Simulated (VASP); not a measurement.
Here is a VASP 6.6.1 calculation.

The input INCAR:

```
SYSTEM = Sn
ALGO = Normal
EDIFF = 1E-6
ENCUT = 500
GGA = PE
GGA_COMPAT = .False.
ISIF = 2
ISMEAR = -1
LASPH = .True.
LCHARG = .False.
LREAL = .False.
LWAVE = .False.
NBANDS = 21
NELM = 120
PREC = Accurate
SIGMA = 0.02
```

KPOINTS

```
k-points
0
Gamma
  6 6 6
  0 0 0
```

File POSCAR:

```
Sn
1.0
    0.0000000000      3.2844597792      3.2844597792
    3.0893628683      0.0000000000      3.2844597792
    3.0893628683      3.2844597792      0.0000000000
Sn
2
Direct
    0.0000000000      0.0000000000      0.0000000000
    0.2500000000      0.2500000000      0.2500000000
```

Potentials or basis: VASP PAW PBE potentials, release 64 (Sn_d).

Command:

```console
$ cat potpaw_PBE.64/Sn_d/POTCAR > POTCAR
$ mpirun -np 1 vasp_std > vasp.out
```

(1) What does it give for the pressure?

Results:

(1) 4.5 GPa.

Caveat: the cell differs from its parent crystal (uniaxial x strain -5.9%); the cell stands under pressure.

The PBE single point behind this (2 atoms in its input) took 26 s (wall time) on one MPI rank of Intel Xeon 8481C. The host was shared, so the time is rough.
